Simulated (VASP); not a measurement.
# Mn (P6_3/mmc) in VASP: further runs

Mn is run at these levels: revPBE; tasks: single point.

Everything below comes from runs of VASP 6.6.1. Logs are shortened: lines on timing, memory, paths and dates and some standing lists are left out, and cuts for length are marked.

### 1 The cell of the first run

The structure is hexagonal, space group P6_3/mmc (No. 194). The conventional cell has a = 2.534 Å, b = 2.534 Å, c = 8.218 Å, α = 90.00°, β = 90.00°, γ = 120.00°. Mn (site symmetry -3m) has 12 Mn at 2.52 to 2.53 Å within 3.3 Å. Mn (site symmetry -6m2) has 12 Mn at 2.52 to 2.53 Å within 3.3 Å.

This isn't the form of Mn at room conditions, which is a 58-atom cubic cell.

### 2 Single point, revPBE, collinear spin, ferrimagnetic start (11.42 Å³/atom)

Input file INCAR:

```
SYSTEM = Mn
PREC = Accurate
ENCUT = 520
EDIFF = 1E-7
ISMEAR = -1
SIGMA = 0.05
LREAL = .False.
LASPH = .True.
NELM = 150
ALGO = Normal
ISIF = 2
LWAVE = .False.
LCHARG = .False.
ISPIN = 2
MAGMOM = 0.802 0.802 -0.714 -0.714
LORBIT = 11
LMAXMIX = 4
GGA = RE
NBANDS = 38
```

Input file KPOINTS:

```
regular mesh
0
Gamma
  16 16 5
  0 0 0
```

Input file POSCAR:

```
Mn
1.0
    2.5339415484      0.0000000000      0.0000000000
   -1.2669707742      2.1944577526      0.0000000000
    0.0000000000      0.0000000000      8.2182850459
Mn
4
Direct
    1.0000000000      0.0000000000      1.0000000000
    1.0000000000      0.0000000000      0.5000000000
    0.3333333333      0.6666666667      0.2500000000
    0.6666666667      0.3333333333      0.7500000000
```

Potentials or basis: VASP PAW PBE potentials, release 64 (Mn_pv).

The run is started by

```
$ cat potpaw_PBE.64/Mn_pv/POTCAR > POTCAR
$ mpirun -np 1 vasp_std > vasp.out
```

OUTCAR:

```text
SYSTEM = Mn
   PREC = Accurate
   ENCUT = 520
   EDIFF = 1E-7
   ISMEAR = -1
   LREAL = .False.
   LASPH = .True.
   NELM = 150
   ISIF = 2
   ISPIN = 2
   LORBIT = 11
   GGA = RE

 ion  position               nearest neighbor table
   1  0.000  0.000  0.000-   3 2.52   4 2.52   3 2.52   4 2.52   4 2.52   3 2.52
   2  0.000  0.000  0.500-   3 2.52   4 2.52   3 2.52   4 2.52   4 2.52   3 2.52
   3  0.333  0.667  0.250-   1 2.52   2 2.52   1 2.52   2 2.52   1 2.52   2 2.52
   4  0.667  0.333  0.750-   1 2.52   2 2.52   1 2.52   2 2.52   1 2.52   2 2.52

  LATTYP: Found a hexagonal cell.
 ALAT       =     2.5339415484
 C/A-ratio  =     3.2432812237

  Lattice vectors:

 A1 = (   2.5339415484,   0.0000000000,   0.0000000000)
 A2 = (  -1.2669707742,   2.1944577526,   0.0000000000)
 A3 = (   0.0000000000,   0.0000000000,   8.2182850459)

Analysis of symmetry for initial positions (statically):
=====================================================================
 Subroutine PRICEL returns:
 Original cell was already a primitive cell.

 Routine SETGRP: Setting up the symmetry group for a
 hexagonal supercell.

 Subroutine GETGRP returns: Found 24 space group operations
 (whereof 12 operations were pure point group operations)
 out of a pool of 24 trial point group operations.

The static configuration has the point symmetry D_3d.
 The point group associated with its full space group is D_6h.

Analysis of symmetry for dynamics (positions and initial velocities):
=====================================================================
 Subroutine PRICEL returns:
 Original cell was already a primitive cell.

 Routine SETGRP: Setting up the symmetry group for a
 hexagonal supercell.

 Subroutine GETGRP returns: Found 24 space group operations
 (whereof 12 operations were pure point group operations)
 out of a pool of 24 trial point group operations.

The dynamic configuration has the point symmetry D_3d.
 The point group associated with its full space group is D_6h.

Analysis of structural, dynamic, and magnetic symmetry:
=====================================================================
 Subroutine PRICEL returns:
 Original cell was already a primitive cell.

 Routine SETGRP: Setting up the symmetry group for a
 hexagonal supercell.

 Subroutine GETGRP returns: Found 24 space group operations
 (whereof 12 operations were pure point group operations)
 out of a pool of 24 trial point group operations.

The overall configuration has the point symmetry D_3d.
 The point group associated with its full space group is D_6h.

 Subroutine INISYM returns: Found 24 space group operations
 (whereof 12 operations are pure point group operations),
 and found     1 'primitive' translations

----------------------------------------------------------------------------------------

                                     Primitive cell

  volume of cell :      45.6988

  direct lattice vectors                    reciprocal lattice vectors
     2.533941548  0.000000000  0.000000000     0.394642094  0.227846719  0.000000000
    -1.266970774  2.194457753  0.000000000     0.000000000  0.455693439  0.000000000
     0.000000000  0.000000000  8.218285046     0.000000000  0.000000000  0.121679888

  length of vectors
     2.533941548  2.533941548  8.218285046     0.455693439  0.455693439  0.121679888

  position of ions in fractional coordinates (direct lattice)
     0.000000000  0.000000000  0.000000000
     0.000000000  0.000000000  0.500000000
     0.333333333  0.666666667  0.250000000
     0.666666667  0.333333333  0.750000000

  ion indices of the primitive-cell ions
   primitive index   ion index
                 1           1
                 2           2
                 3           3
                 4           4

----------------------------------------------------------------------------------------

 KPOINTS: regular mesh

Automatic generation of k-mesh.
 Grid dimensions read from file:
 generate k-points for:   16   16    5

 Generating k-lattice:

  Cartesian coordinates                     Fractional coordinates (reciprocal lattice)
     0.024665131  0.014240420  0.000000000     0.062500000  0.000000000  0.000000000
     0.000000000  0.028480840  0.000000000     0.000000000  0.062500000  0.000000000
     0.000000000  0.000000000  0.024335978     0.000000000  0.000000000  0.200000000

  Length of vectors
     0.028480840  0.028480840  0.024335978

  Shift w.r.t. Gamma in fractional coordinates (k-lattice)
     0.000000000  0.000000000  0.000000000

 Subroutine IBZKPT returns following result:
 ===========================================

 Found     90 irreducible k-points:

 Following reciprocal coordinates:
            Coordinates               Weight
  0.000000  0.000000  0.000000      1.000000
  0.062500 -0.000000  0.000000      6.000000
  0.125000 -0.000000  0.000000      6.000000
  0.187500 -0.000000  0.000000      6.000000
  0.250000 -0.000000  0.000000      6.000000
  0.312500  0.000000  0.000000      6.000000
[... 16 lines left out ...]
  0.187500  0.187500  0.000000      6.000000
  0.250000  0.187500  0.000000     12.000000
 [... further k-points ...]
   k-points           NKPTS =     90   k-points in BZ     NKDIM =     90   number of bands    NBANDS=     38
   number of dos      NEDOS =    301   number of ions     NIONS =      4
   total plane-waves  NPLWV =  25600
   dimension x,y,z NGX =    20 NGY =   20 NGZ =   64
   dimension x,y,z NGXF=    40 NGYF=   40 NGZF=  128
   ions per type =               4
   NGX,Y,Z   is equivalent  to a cutoff of  13.12, 13.12, 12.95 a.u.
   NGXF,Y,Z  is equivalent  to a cutoff of  26.24, 26.24, 25.89 a.u.
 SYSTEM =  Mn
   PREC   = accura    normal or accurate (medium, high low for compatibility)
   ISTART =      0    job   : 0-new  1-cont  2-samecut
   ICHARG =      2    charge: 1-file 2-atom 10-const
   ISPIN  =      2    spin polarized calculation?
   LNONCOLLINEAR =      F non collinear calculations
   LSORBIT =      F    spin-orbit coupling
   LASPH  =      T    aspherical Exc in radial PAW
   ENCUT  =  520.0 eV  38.22 Ry    6.18 a.u.   4.71  4.71 15.28*2*pi/ulx,y,z
   NELM   =    150;   NELMIN=  2; NELMDL= -5     # of ELM steps
   EDIFF  = 0.1E-06   stopping-criterion for ELM
   LREAL  =      F    real-space projection
   EDIFFG = 0.1E-05   stopping-criterion for IOM
   NSW    =      0    number of steps for IOM
   IBRION =     -1    ionic relax: 0-MD 1-quasi-New 2-CG
   NFREE  =      0    steps in history (QN), initial steepest desc. (CG)
   ISIF   =      2    stress and relaxation
   ISYM   =      2    0-nonsym 1-usesym 2-fastsym
   POTIM  = 0.5000    time-step for ionic-motion
   TEBEG  =    0.0;   TEEND  =   0.0 temperature during run
   PSTRESS=    0.0 pullay stress
   NELECT =      52.0000    total number of electrons
   NUPDOWN=      -1.0000    fix difference up-down
   EMIN   =  10.00;   EMAX   =-10.00  energy-range for DOS
   EFERMI =   0.00;   METHOD = LEGACY
   ISMEAR =    -1;   SIGMA  =   0.05  broadening in eV -4-tet -1-fermi 0-gaus
   EFERMI_NEDOS =   21; number of points for ismear=-14 and -15
   IALGO  =     38    algorithm
   IMIX   =      4    mixing-type and parameters
     AMIX     =   0.40;   BMIX     =  1.00
     AMIX_MAG =   1.60;   BMIX_MAG =  1.00
  volume/ion in A,a.u.               =      11.42        77.10
  Fermi-wavevector in a.u.,A,eV,Ry     =   1.709127  3.229781 39.744172  2.921114
  Thomas-Fermi vector in A             =   2.787668
   LORBIT       =     11    0 simple, 1 ext, 2 COOP (PROOUT), +10 PAW based schemes
   GGA     = RE    functional components
   LHFCALC =     F    Hartree Fock is set to
   AEXX    =    0.0000 exact exchange contribution
   IVDW    =     0    specifies the selected vdW correction
   LEPSILON=     F    determine dielectric tensor
   LRPA    =     F    only Hartree local field effects (RPA)
 spin polarized calculation
  energy-cutoff  :      520.00
  volume of cell :       45.70
 maximum number of plane-waves:      1255
 NGX is ok and might be reduce to    20

 number of electron      51.9999986 magnetization       0.0944094

 Free energy of the ion-electron system (eV)
  ---------------------------------------------------
  ext. energy  EPLUGINS =         0.00000000
  ---------------------------------------------------
  free energy    TOTEN  =       -34.06608405 eV

  energy without entropy =      -34.02841662  energy(sigma->0) =      -34.04725034

 E-fermi :   9.7487     XC(G=0): -13.5465

 val. band max:        9.7443674383   @ k =   0.3125   0.2500   0.4000
 cond. band min:       9.7486907675   @ k =   0.3125   0.1875   0.2000
 fundamental gap:      0.0043233292
 Fermi energy:         9.7486600558

 spin component 1

 k-point     1 :       0.0000    0.0000    0.0000
  band No.  band energies     occupation
      1     -38.9055      1.00000
      2     -38.8375      1.00000
      3     -38.4972      1.00000
      4     -38.4972      1.00000
      5     -38.4957      1.00000
      6     -38.4957      1.00000
[... 30 lines left out ...]
     37      18.2921      0.00000
     38      25.5758      0.00000

 k-point     2 :       0.0625   -0.0000    0.0000
  band No.  band energies     occupation
      1     -38.9007      1.00000
      2     -38.8358      1.00000
      3     -38.5148      1.00000
      4     -38.5145      1.00000
      5     -38.5014      1.00000
      6     -38.4998      1.00000
[... 30 lines left out ...]
     37      18.2922      0.00000
     38      25.6598      0.00000
[... 859 lines left out ...]
     37      18.7221      0.00000
     38      22.4392      0.00000

 k-point    24 :       0.2500    0.1875    0.0000
  band No.  band energies     occupation
      1     -38.8606      1.00000
      2     -38.8472      1.00000
      3     -38.8012      1.00000
      4     -38.7924      1.00000
      5     -38.6480      1.00000
      6     -38.6469      1.00000
[... 30 lines left out ...]
     37      18.7884      0.00000
     38      20.6954      0.00000

 [... further k-points ...]

 spin component 2

 k-point     1 :       0.0000    0.0000    0.0000
  band No.  band energies     occupation
      1     -38.9227      1.00000
      2     -38.8583      1.00000
      3     -38.4649      1.00000
      4     -38.4649      1.00000
      5     -38.4634      1.00000
      6     -38.4634      1.00000
[... 30 lines left out ...]
     37      18.2870      0.00000
     38      25.4903      0.00000

 k-point     2 :       0.0625   -0.0000    0.0000
  band No.  band energies     occupation
      1     -38.9180      1.00000
      2     -38.8565      1.00000
      3     -38.4825      1.00000
      4     -38.4819      1.00000
      5     -38.4691      1.00000
      6     -38.4674      1.00000
[... 30 lines left out ...]
     37      18.2876      0.00000
     38      25.5828      0.00000
[... 859 lines left out ...]
     37      18.7258      0.00000
     38      22.4526      0.00000

 k-point    24 :       0.2500    0.1875    0.0000
  band No.  band energies     occupation
      1     -38.8291      1.00000
      2     -38.8201      1.00000
      3     -38.8138      1.00000
      4     -38.8121      1.00000
      5     -38.6159      1.00000
      6     -38.6140      1.00000
[... 30 lines left out ...]
     37      18.7999      0.00000
     38      20.6800      0.00000

 [... further k-points ...]

------------------------ aborting loop because EDIFF is reached ----------------------------------------

  FORCE on cell =-STRESS in cart. coord.  units (eV):
  Direction    XX          YY          ZZ          XY          YZ          ZX
  --------------------------------------------------------------------------------------
  -------------------------------------------------------------------------------------
  Total       -1.8069041     -1.8069041     -1.4354759      0.0000000      0.0000000     -0.0000000
  in kB      -63.3491320    -63.3491320    -50.3270491      0.0000000      0.0000000     -0.0000000
  external PRESSURE =     -59.0084377 kB  Pullay stress =       0.0000000 kB

 VOLUME and BASIS-vectors are now :
 -----------------------------------------------------------------------------
  energy-cutoff  :      520.00
  volume of cell :       45.70
      direct lattice vectors                 reciprocal lattice vectors
     2.533941548  0.000000000  0.000000000     0.394642094  0.227846719  0.000000000
    -1.266970774  2.194457753  0.000000000     0.000000000  0.455693439  0.000000000
     0.000000000  0.000000000  8.218285046     0.000000000  0.000000000  0.121679888

 POSITION                                       TOTAL-FORCE (eV/Angst)
 -----------------------------------------------------------------------------------
      0.00000      0.00000      0.00000        -0.000000      0.000000      0.000000
      0.00000      0.00000      4.10914        -0.000000      0.000000      0.000000
     -0.00000      1.46297      2.05457         0.000000     -0.000000     -0.000000
      1.26697      0.73149      6.16371        -0.000000      0.000000      0.000000
 -----------------------------------------------------------------------------------
    total drift:                                0.000000     -0.000000      0.000000

  FREE ENERGIE OF THE ION-ELECTRON SYSTEM (eV)
  ---------------------------------------------------
  free  energy   TOTEN  =       -34.0660840460 eV

  energy  without entropy=      -34.0284166245  energy(sigma->0) =      -34.04725034

 total charge

# of ion       s       p       d       tot
------------------------------------------
    1        0.404   6.359   5.106  11.868
    2        0.404   6.359   5.106  11.868
    3        0.404   6.361   5.098  11.862
    4        0.404   6.361   5.098  11.862
--------------------------------------------------
tot          1.615  25.440  20.407  47.461

 magnetization (x)

# of ion       s       p       d       tot
------------------------------------------
    1        0.009   0.013   1.118   1.140
    2        0.009   0.013   1.118   1.140
    3       -0.008  -0.017  -1.067  -1.092
    4       -0.008  -0.017  -1.067  -1.092
--------------------------------------------------
tot          0.002  -0.008   0.102   0.096
```

Wall time 4.4 min (1 thread of Intel Xeon 6975P-C (Granite Rapids), shared host); peak memory 0.32 GiB.

Results:

* Free energy: -34.0661 eV
* Pressure: -5.9 GPa
* Net moment: 0.09 μB per cell
* Site moments: Mn +1.14, -1.09 (each value once) μB
* Valence electrons inside the program's atomic spheres: Mn 11.87, 11.86 (each value once)

Stress tensor (GPa, compression positive):
```
-6.33  0.00  0.00
 0.00 -6.33  0.00
 0.00  0.00 -5.03
```

Levels at points of the mesh, in eV from the Fermi level:
Spin up:
```csv
k point,band 24,band 25,band 26,band 27,band 28,band 29
"(0.00, 0.00, 0.00)",-0.76,-0.76,-0.25,-0.25,-0.22,-0.22
"(0.50, 0.00, 0.00)",-0.51,0.79,1.17,1.19,1.29,1.57
```
Spin down:
```tsv
k point	band 22	band 23	band 24	band 25	band 26	band 27	band 28	band 29	band 30	band 31
(0.00, 0.00, 0.00)	-1.11	-0.92	-0.92	-0.91	-0.23	-0.23	0.04	0.04	0.48	0.48
(0.50, 0.00, 0.00)	-1.17	-0.47	-0.40	0.79	1.07	1.24	1.30	1.75	1.92	1.95
```

Caveat: the cell stands under tension; the PAW data sets were made with another functional, which shifts forces and pressure a little.

(Continued in part 2 of 2.)
